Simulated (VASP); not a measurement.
Write the native input for VASP 6.6.1 that does the following.

```yaml
Task: single point
Functional: PBE
Potentials_or_basis: VASP PAW PBE potentials, release 64 (Sc_sv)
Cutoff: 520 eV
k_mesh: 12 × 12 × 12
Occupations: fermi-dirac, width 0.08 eV
Spin: no spin polarisation
Dipole_correction: no
Further_INCAR_settings: ALGO = Normal; EDIFF = 1e-07; NBANDS = 18
```

The structure of Sc lies in POSCAR:

```
Sc
1.0
    0.0000000000      3.2670260426      3.2670260426
    3.2670260426      0.0000000000      3.2670260426
    3.2670260426      3.2670260426      0.0000000000
Sc
2
Direct
   -0.1250000000     -0.1250000000     -0.1250000000
    0.1250000000      0.1250000000      0.1250000000
```

This isn't the form of Sc at room conditions, which is hcp.

The input as run:

INCAR

```
PREC = Accurate ; ENCUT = 520
EDIFF = 1E-7 ; ISMEAR = -1
SIGMA = 0.08 ; LREAL = False
LASPH = True ; NELM = 100
ALGO = Normal ; ISIF = 2
LWAVE = False ; LCHARG = False
GGA = PE ; NBANDS = 18
```

KPOINTS

```
regular mesh
0
Gamma
  12 12 12
```

Potentials or basis: VASP PAW PBE potentials, release 64 (Sc_sv).

Command:

```bash
$ cat potpaw_PBE.64/Sc_sv/POTCAR > POTCAR
$ mpirun -np 1 vasp_std > vasp.out
```

Results of the run:

- Pressure: 0.0 GPa
- Band gap on the k mesh: zero (bands 11 and 12 overlap by 0.69 eV)

Run time: 100 s on 1 thread of Intel Xeon 8481C, on a shared host, peak memory 0.24 GiB.
